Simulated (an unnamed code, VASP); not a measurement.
**Au in VASP and in the unnamed code**

The input INCAR:

```
SYSTEM = Au
PREC     = Accurate       ! precision mode
ENCUT    = 600            ! plane-wave cutoff, eV
EDIFF    = 1E-7           ! SCF threshold, eV
ISMEAR   = -1             ! smearing method
SIGMA    = 0.05           ! smearing width, eV
LREAL    = .FALSE.        ! projectors in reciprocal space
LASPH    = .TRUE.         ! aspherical terms in the spheres
NELM     = 80             ! most SCF steps
ALGO     = Normal         ! electronic algorithm
ISIF     = 3              ! what is computed and relaxed
LWAVE    = .FALSE.        ! write WAVECAR
LCHARG   = .FALSE.        ! write CHGCAR
GGA      = PE             ! functional
IBRION   = 2              ! ionic algorithm
NSW      = 60             ! ionic steps
EDIFFG   = -0.005         ! ionic threshold
```

The input KPOINTS:

```
Automatic mesh
0
G
  13 13 13
  0 0 0
```

POSCAR

```
Au
1.0
    0.0000000000      2.8206487953      2.8206487953
    2.8206487953      0.0000000000      2.8206487953
    2.8206487953      2.8206487953      0.0000000000
Au
2
Direct
   -0.1250000000     -0.1250000000     -0.1250000000
    0.1250000000      0.1250000000      0.1250000000
```

Input for the unnamed code:

```yaml
crystal:
  lattice:
    - [0.0, 2.8206487953, 2.8206487953]
    - [2.8206487953, 0.0, 2.8206487953]
    - [2.8206487953, 2.8206487953, 0.0]
  atoms:
    - { symbol: Au, position: [-0.125, -0.125, -0.125] }
    - { symbol: Au, position: [0.125, 0.125, 0.125] }
kpoints:
  mp_grid: { grid: [13, 13, 13] }
scf:
  occupations: { method: fermi_dirac, width: 0.05 }
hamiltonian:
  xc: pbe
  pseudopotentials: { kind: paw }
output:
  forces: true
  stress: true
relax:
  f_tol: 0.005
  max_steps: 40
  cell: {}
```

Alike in both runs: task relaxation of cell and atoms; functional PBE; k mesh 13 × 13 × 13; occupations fermi-dirac, width 0.05 eV; no spin polarisation.

|  | VASP | unnamed code |
| --- | --- | --- |
| version | VASP 6.6.1 | unnamed code |
| potentials or method | VASP PAW PBE potentials, release 64 (Au) | PAW with the unnamed code's default frozen-core files, scalar-relativistic |
| plane-wave cutoff (eV) | 600 | 420 |
| valence electrons in the cell | 22 | 38 |

|  | VASP | unnamed code | unnamed code less VASP |
| --- | --- | --- | --- |
| relaxed volume (Å³/atom) | 29.20 | 29.24 | +0.034 |
| relaxed length of the cell vector where the two differ most in proportion (Å) | 4.355 | 4.357 | +0.0017 |

VASP's potentials hold 22 valence electrons a cell and the unnamed code's 38, so a difference there can come from the potentials and not from the codes.

Neither program's run includes spin-orbit coupling. Noted on VASP's run: the volume moved by over 15 %.

Run times:

- unnamed code: 31 s of wall time on 1 thread of an Arm Neoverse V1, started by `dft run input.yaml --threads 1 --pin off --max-ram 3072MiB --backend cpu --events-out ev --progress --plain --runs-dir out`.

Each time is that of a single run on a shared host, so it is rough. The unnamed code's time covers its whole relaxation, of 8 steps. The unnamed code was a development build. These times show the scale of the cost.
